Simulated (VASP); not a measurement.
# Si4W (I4/mmm) in VASP: a series of runs, part 2 of 2

VASP 6.6.1.

## 3. Relaxation of cell and atoms, PBE

This run uses another cell than the first one, of 14.10 Å³/atom, 0.788 times its volume.

File INCAR:

```
ALGO = Normal ; EDIFF = 1E-6
EDIFFG = -0.01 ; ENCUT = 600
GGA = PE ; IBRION = 2
ISIF = 3 ; ISMEAR = 0
LASPH = T ; LCHARG = F
LREAL = F ; LWAVE = F
NELM = 60 ; NSW = 100
PREC = Accurate ; SIGMA = 0.1
```

File KPOINTS:

```
k-points
0
Gamma
  14 14 14
```

File POSCAR:

```
Si4W
1.0
   -1.6650566496      1.6650566496      6.3567916832
    1.6650566496     -1.6650566496      6.3567916832
    1.6650566496      1.6650566496     -6.3567916832
Si W
4 1
Direct
    0.2099929020      0.2099929020      0.0000000000
    0.7900070980      0.7900070980      0.0000000000
    0.4017275840      0.4017275840      0.0000000000
    0.5982724160      0.5982724160      0.0000000000
    0.0000000000      0.0000000000      0.0000000000
```

Potentials or basis: VASP PAW PBE potentials, release 64 (Si, W_sv).

Launch:

```sh
> cat potpaw_PBE.64/Si/POTCAR potpaw_PBE.64/W_sv/POTCAR > POTCAR
> mpirun -np 1 vasp_std > vasp.out
```

OUTCAR:

```text
EDIFF = 1E-6
   EDIFFG = -0.01
   ENCUT = 600
   GGA = PE
   IBRION = 2
   ISIF = 3
   ISMEAR = 0
   LASPH = T
   LREAL = F
   NELM = 60
   NSW = 100
   PREC = Accurate

 ion  position               nearest neighbor table
   1  0.210  0.210  0.000-   3 2.44   2 2.57   2 2.57   2 2.57   2 2.57   5 2.67   4 2.75   4 2.75
                             4 2.75   4 2.75
   2  0.790  0.790  0.000-   4 2.44   1 2.57   1 2.57   1 2.57   1 2.57   5 2.67   3 2.75   3 2.75
                             3 2.75   3 2.75
   3  0.402  0.402  0.000-   1 2.44   4 2.50   5 2.67   5 2.67   5 2.67   5 2.67   2 2.75   2 2.75
                             2 2.75   2 2.75
   4  0.598  0.598  0.000-   2 2.44   3 2.50   5 2.67   5 2.67   5 2.67   5 2.67   1 2.75   1 2.75
                             1 2.75   1 2.75
   5  0.000  0.000  0.000-   4 2.67   4 2.67   4 2.67   3 2.67   4 2.67   3 2.67   3 2.67   3 2.67
                             1 2.67   2 2.67

  LATTYP: Found a body centered tetragonal cell.
 ALAT       =     3.3301132992
 C/A-ratio  =     3.8177630081

  Lattice vectors:

 A1 = (  -1.6650566496,   1.6650566496,   6.3567916832)
 A2 = (   1.6650566496,  -1.6650566496,   6.3567916832)
 A3 = (   1.6650566496,   1.6650566496,  -6.3567916832)

Analysis of symmetry for initial positions (statically):
=====================================================================
 Subroutine PRICEL returns:
 Original cell was already a primitive cell.

 Routine SETGRP: Setting up the symmetry group for a
 body centered tetragonal supercell.

 Subroutine GETGRP returns: Found 16 space group operations
 (whereof 16 operations were pure point group operations)
 out of a pool of 16 trial point group operations.

The static configuration has the point symmetry D_4h.

Analysis of symmetry for dynamics (positions and initial velocities):
=====================================================================
 Subroutine PRICEL returns:
 Original cell was already a primitive cell.

 Routine SETGRP: Setting up the symmetry group for a
 body centered tetragonal supercell.

 Subroutine GETGRP returns: Found 16 space group operations
 (whereof 16 operations were pure point group operations)
 out of a pool of 16 trial point group operations.

The dynamic configuration has the point symmetry D_4h.

 Subroutine INISYM returns: Found 16 space group operations
 (whereof 16 operations are pure point group operations),
 and found     1 'primitive' translations

----------------------------------------------------------------------------------------

                                     Primitive cell

  volume of cell :      70.4946

  direct lattice vectors                    reciprocal lattice vectors
    -1.665056650  1.665056650  6.356791683     0.000000000  0.300290083  0.078656030
     1.665056650 -1.665056650  6.356791683     0.300290083  0.000000000  0.078656030
     1.665056650  1.665056650 -6.356791683     0.300290083  0.300290083  0.000000000

  length of vectors
     6.778910517  6.778910517  6.778910517     0.310420530  0.310420530  0.424674308

  position of ions in fractional coordinates (direct lattice)
     0.209992902  0.209992902  0.000000000
     0.790007098  0.790007098  0.000000000
     0.401727584  0.401727584  0.000000000
     0.598272416  0.598272416  0.000000000
     0.000000000  0.000000000  0.000000000
[... 40 lines left out ...]
  0.214286  0.000000 -0.000000      8.000000
  0.285714  0.000000  0.000000      8.000000
  0.357143  0.000000  0.000000      8.000000
[... 16 lines left out ...]
  0.214286  0.142857 -0.000000     16.000000
  0.285714  0.142857 -0.000000     16.000000
 [... further k-points ...]
   k-points           NKPTS =    244   k-points in BZ     NKDIM =    244   number of bands    NBANDS=     19
   number of dos      NEDOS =    301   number of ions     NIONS =      5
   total plane-waves  NPLWV = 157464
   dimension x,y,z NGX =    54 NGY =   54 NGZ =   54
   dimension x,y,z NGXF=   108 NGYF=  108 NGZF=  108
   ions per type =               4   1
   NGX,Y,Z   is equivalent  to a cutoff of  13.24, 13.24, 13.24 a.u.
   NGXF,Y,Z  is equivalent  to a cutoff of  26.49, 26.49, 26.49 a.u.
 SYSTEM =  unknown system
   PREC   = accura    normal or accurate (medium, high low for compatibility)
   ISTART =      0    job   : 0-new  1-cont  2-samecut
   ICHARG =      2    charge: 1-file 2-atom 10-const
   ISPIN  =      1    spin polarized calculation?
   LNONCOLLINEAR =      F non collinear calculations
   LSORBIT =      F    spin-orbit coupling
   LASPH  =      T    aspherical Exc in radial PAW
   ENCUT  =  600.0 eV  44.10 Ry    6.64 a.u.  13.54 13.54 13.54*2*pi/ulx,y,z
   NELM   =     60;   NELMIN=  2; NELMDL= -5     # of ELM steps
   EDIFF  = 0.1E-05   stopping-criterion for ELM
   LREAL  =      F    real-space projection
   EDIFFG = -.1E-01   stopping-criterion for IOM
   NSW    =    100    number of steps for IOM
   IBRION =      2    ionic relax: 0-MD 1-quasi-New 2-CG
   NFREE  =      1    steps in history (QN), initial steepest desc. (CG)
   ISIF   =      3    stress and relaxation
   ISYM   =      2    0-nonsym 1-usesym 2-fastsym
   POTIM  = 0.5000    time-step for ionic-motion
   TEBEG  =    0.0;   TEEND  =   0.0 temperature during run
   PSTRESS=    0.0 pullay stress
   NELECT =      30.0000    total number of electrons
   NUPDOWN=      -1.0000    fix difference up-down
   EMIN   =  10.00;   EMAX   =-10.00  energy-range for DOS
   EFERMI =   0.00;   METHOD = LEGACY
   ISMEAR =     0;   SIGMA  =   0.10  broadening in eV -4-tet -1-fermi 0-gaus
   EFERMI_NEDOS =   21; number of points for ismear=-14 and -15
   IALGO  =     38    algorithm
   IMIX   =      4    mixing-type and parameters
     AMIX     =   0.40;   BMIX     =  1.00
     AMIX_MAG =   1.60;   BMIX_MAG =  1.00
  volume/ion in A,a.u.               =      14.10        95.14
  Fermi-wavevector in a.u.,A,eV,Ry     =   1.231393  2.326995 20.630895  1.516328
  Thomas-Fermi vector in A             =   2.366204
   LORBIT       =      0    0 simple, 1 ext, 2 COOP (PROOUT), +10 PAW based schemes
   GGA     = PE    functional components
   LHFCALC =     F    Hartree Fock is set to
   AEXX    =    0.0000 exact exchange contribution
   IVDW    =     0    specifies the selected vdW correction
   LEPSILON=     F    determine dielectric tensor
   LRPA    =     F    only Hartree local field effects (RPA)
 conjugate gradient relaxation of ions
 non-spin polarized calculation
 Gauss-broadening in eV      SIGMA  =   0.10
  energy-cutoff  :      600.00
  volume of cell :       70.49
 maximum number of plane-waves:      2389
   NGX = 27   NGY = 27   NGZ = 27

--------------------------------------- Ionic step        1  -------------------------------------------

 number of electron      30.0000000 magnetization

 Free energy of the ion-electron system (eV)
  ---------------------------------------------------
  ext. energy  EPLUGINS =         0.00000000
  ---------------------------------------------------
  free energy    TOTEN  =       -33.80306616 eV

  energy without entropy =      -33.79331280  energy(sigma->0) =      -33.79818948

------------------------ aborting loop because EDIFF is reached ----------------------------------------

  FORCE on cell =-STRESS in cart. coord.  units (eV):
  Direction    XX          YY          ZZ          XY          YZ          ZX
  --------------------------------------------------------------------------------------
  -------------------------------------------------------------------------------------
  Total       -0.0635773     -0.0635773     -0.2285565      0.0000000      0.0000000      0.0000000
  in kB       -1.4449627     -1.4449627     -5.1945528      0.0000000      0.0000000      0.0000000
  external PRESSURE =      -2.6948261 kB  Pullay stress =       0.0000000 kB
[... 182 lines left out ...]
--------------------------------------- Ionic step        6  -------------------------------------------

 number of electron      30.0000001 magnetization

 Free energy of the ion-electron system (eV)
  ---------------------------------------------------
  ext. energy  EPLUGINS =         0.00000000
  ---------------------------------------------------
  free energy    TOTEN  =       -33.80398365 eV

  energy without entropy =      -33.79406006  energy(sigma->0) =      -33.79902185

 E-fermi :  11.3495     XC(G=0): -11.8910

 val. band max:       11.3471108264   @ k =  -0.0714   0.0714   0.0714
 cond. band min:      11.3557116662   @ k =   0.5000   0.2857   0.0000
 fundamental gap:      0.0086008398
 Fermi energy:        11.3494523233

 k-point     1 :       0.0000    0.0000    0.0000
  band No.  band energies     occupation
      1     -63.1420      2.00000
      2     -27.3697      2.00000
      3     -27.3556      2.00000
      4     -27.3556      2.00000
      5      -3.3187      2.00000
      6       0.4991      2.00000
[... 505 lines left out ...]
      6       0.6376      2.00000
[... 11 lines left out ...]
     18      13.2363      0.00000
     19      13.4597      0.00000

 [... further k-points ...]
[... 5 lines left out ...]
  --------------------------------------------------------------------------------------
  -------------------------------------------------------------------------------------
  Total       -0.0215751     -0.0215751      0.0056879      0.0000000      0.0000000      0.0000000
  in kB       -0.4906897     -0.4906897      0.1293620      0.0000000      0.0000000      0.0000000
  external PRESSURE =      -0.2840058 kB  Pullay stress =       0.0000000 kB
[... 20 lines left out ...]
  FREE ENERGIE OF THE ION-ELECTRON SYSTEM (eV)
  ---------------------------------------------------
  free  energy   TOTEN  =       -33.8039836505 eV

  energy  without entropy=      -33.7940600556  energy(sigma->0) =      -33.79902185

 reached required accuracy - stopping structural energy minimisation
```

OSZICAR:

```text
N       E                     dE             d eps       ncg     rms          rms(c)
DAV:   1     0.178939828329E+03    0.17894E+03   -0.15336E+04  9272   0.168E+03
DAV:   2    -0.251984625950E+02   -0.20414E+03   -0.19842E+03 10501   0.372E+02
DAV:   3    -0.347898719776E+02   -0.95914E+01   -0.90959E+01 12389   0.630E+01
DAV:   4    -0.350065889918E+02   -0.21672E+00   -0.21334E+00 11538   0.830E+00
[... 42 lines left out ...]
DAV:   1    -0.338040320005E+02   -0.86878E-04   -0.23507E-03 10076   0.379E-01    0.368E-02
DAV:   2    -0.338039970634E+02    0.34937E-04   -0.25653E-04 11187   0.112E-01    0.196E-02
DAV:   3    -0.338039869111E+02    0.10152E-04   -0.41217E-05 11126   0.391E-02    0.105E-02
DAV:   4    -0.338039837427E+02    0.31685E-05   -0.12022E-05 11091   0.245E-02    0.255E-03
DAV:   5    -0.338039836505E+02    0.92234E-07   -0.69539E-07  5188   0.598E-03
   6 F= -.33803984E+02 E0= -.33799022E+02  d E =-.393166E-04
```

CONTCAR:

```text
Si4W
   1.00000000000000
    -1.6653701146845352    1.6653701146845352    6.3500281746548222
     1.6653701146845352   -1.6653701146845352    6.3500281746548222
     1.6653701146845352    1.6653701146845352   -6.3500281746548222
  Si              W
     4     1
Direct
     0.2106555611938110    0.2106555611938110    1.0000000000000000
     0.7893444388061891    0.7893444388061891    0.0000000000000000
     0.4018770324774811    0.4018770324774811    0.0000000000000000
     0.5981229675225189    0.5981229675225189    0.0000000000000000
     0.0000000000000000    0.0000000000000000    0.0000000000000000

  0.00000000E+00  0.00000000E+00  0.00000000E+00
  0.00000000E+00  0.00000000E+00  0.00000000E+00
  0.00000000E+00  0.00000000E+00  0.00000000E+00
  0.00000000E+00  0.00000000E+00  0.00000000E+00
  0.00000000E+00  0.00000000E+00  0.00000000E+00
```

It took 27 min on 1 thread of Intel Xeon 6975P-C (Granite Rapids), shared host; peak memory 0.69 GiB.

Results:

```
Free energy                            : -33.8040 eV
Relaxed volume                         : 14.09 Å³/atom
Relaxed cell                           : a = 6.773 Å, b = 6.773 Å, c = 6.773 Å, α = 151.53°, β = 151.53°, γ = 40.70°
Space group after relaxing (to 0.05 Å) : I4/mmm (No. 139)
Energy gained by relaxing              : 0.2 meV/atom
Ionic steps                            : 6
Pressure after relaxing                : 0.0 GPa
Largest force after relaxing           : 0.008 eV/Å
Band gap on the k mesh                 : zero (band 15 reaches 12.05 eV, above the bottom of band 16 at 9.90 eV)
```

Forces in eV/Å, atoms in the order of the input:
```
Si   0.000  0.000  0.001
Si   0.000  0.000 -0.001
Si   0.000  0.000  0.008
Si   0.000  0.000 -0.008
W    0.000  0.000  0.000
```

Step by step:
```csv
step,energy change (eV),largest force (eV/Å),pressure (GPa),volume (Å³)
1,0.0000,0.0892,-0.27,70.49
2,-0.0006,0.0374,0.36,70.25
3,-0.0006,0.0467,0.25,70.29
4,-0.0009,0.0159,0.03,70.41
5,-0.0009,0.0190,0.00,70.43
6,-0.0009,0.0085,-0.03,70.45
```

Final structure:
```
CELL_PARAMETERS angstrom
-1.66537 1.66537 6.35003
1.66537 -1.66537 6.35003
1.66537 1.66537 -6.35003
ATOMIC_POSITIONS crystal
Si 0.21066 0.21066 0.00000
Si 0.78934 0.78934 0.00000
Si 0.40188 0.40188 0.00000
Si 0.59812 0.59812 0.00000
W 0.00000 0.00000 0.00000
```

Caveat: spin-orbit coupling is left out, which moves the levels of the heavy elements.
